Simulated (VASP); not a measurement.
Wanted: the native input for a VASP 6.6.1 run.

```
Task                   : single point
Functional             : PBEsol
Potentials or basis    : VASP PAW PBE potentials, release 64 (La, Mg, Ga_d, O)
Cutoff                 : 520 eV
k mesh                 : 1 × 1 × 1, shifted
Occupations            : fermi-dirac, width 0.05 eV
Spin                   : no spin polarisation
Dipole correction      : no
Further INCAR settings : LREAL = Auto; ALGO = Normal; EDIFF = 1e-06; NBANDS = 195; ISYM = -1
```

The structure of La8MgGa8O24 (a cell with a defect) lies in POSCAR:

```
La8MgGa8O24
1.0
    7.7293080000      0.0000000000      0.0000000000
    0.0000000000      7.7293080000      0.0000000000
    0.0000000000      0.0000000000      7.7293080000
La Mg Ga O
8 1 8 24
Direct
    0.9925970000      0.9935040000      0.9500440000
    0.0002070000      0.9771080000      0.4896830000
    0.9858750000      0.6117470000      0.9832660000
    0.9993890000      0.4795970000      0.4886600000
    0.4965330000      0.0051440000      0.0213880000
    0.5008520000      0.0250080000      0.5263310000
    0.4935270000      0.5018950000      0.0012610000
    0.5012130000      0.5047980000      0.5018170000
    0.2738680000      0.2342760000      0.2743820000
    0.2468070000      0.2535550000      0.7545000000
    0.2518040000      0.7478920000      0.2500790000
    0.2550400000      0.7477510000      0.7358280000
    0.7444090000      0.2461840000      0.2521190000
    0.7524580000      0.2560120000      0.7576890000
    0.7411510000      0.7511550000      0.2525160000
    0.7367900000      0.7515280000      0.7321970000
    0.0465890000      0.3147660000      0.0781040000
    0.2456820000      0.1858400000      0.0053300000
    0.2879410000      0.2868090000      0.5144950000
    0.2637810000      0.7808350000      0.9942000000
    0.2254590000      0.6957610000      0.4917150000
    0.7567280000      0.1822560000      0.0029530000
    0.7171330000      0.2850060000      0.5037200000
    0.7245950000      0.7858000000      0.9929850000
    0.7700950000      0.7036800000      0.4916910000
    0.9998470000      0.2082770000      0.2929300000
    0.9981010000      0.2453080000      0.7056070000
    0.9960460000      0.8049850000      0.2259620000
    0.9964630000      0.7575600000      0.7274300000
    0.5083400000      0.2914530000      0.2221010000
    0.5006480000      0.2345600000      0.7856330000
    0.4978640000      0.6899820000      0.2509740000
    0.4962740000      0.7595660000      0.7121600000
    0.3011220000      0.9850160000      0.2959860000
    0.2340710000      0.9958660000      0.7108370000
    0.1988510000      0.4903860000      0.2112860000
    0.2519070000      0.5013470000      0.7964170000
    0.7008420000      0.9952670000      0.2920830000
    0.7629290000      0.9980760000      0.7080720000
    0.7994330000      0.4970730000      0.2167900000
    0.7361030000      0.5041590000      0.7886670000
```

These files were run (other wordings do the same):

INCAR

```
SYSTEM = La8MgGa8O24
PREC = Accurate
ENCUT = 520
EDIFF = 1E-6
ISMEAR = -1
SIGMA = 0.05
LREAL = Auto
LASPH = .True.
NELM = 200
ALGO = Normal
ISIF = 2
LWAVE = .False.
LCHARG = .True.
GGA = PS
LELF = .True.
LVHAR = .True.
NBANDS = 195
ISYM = -1
GGA_COMPAT = .False.
LMAXMIX = 6
```

KPOINTS

```
explicit points
1
Reciprocal
  0.25000000   0.25000000   0.25000000 1
```

Potentials or basis: VASP PAW PBE potentials, release 64 (La, Mg, Ga_d, O).

Run with:

```console
$ cat potpaw_PBE.64/La/POTCAR potpaw_PBE.64/Mg/POTCAR potpaw_PBE.64/Ga_d/POTCAR potpaw_PBE.64/O/POTCAR > POTCAR
$ mpirun -np 1 vasp_std > vasp.out
```

It gave:

```
Pressure               : 12.0 GPa
Largest force          : 0.074 eV/Å
Band gap on the k mesh : 2.19 eV
```

Caveat: the PAW data sets were made with another functional, which shifts forces and pressure a little; spin-orbit coupling is left out, which moves the levels of the heavy elements.

Run time: 9.9 min on 1 thread of Intel(R) Xeon(R) Platinum 8259CL CPU @ 2.50GHz (Skylake/Cascade Lake), with other jobs on the host, peak memory 0.55 GiB.
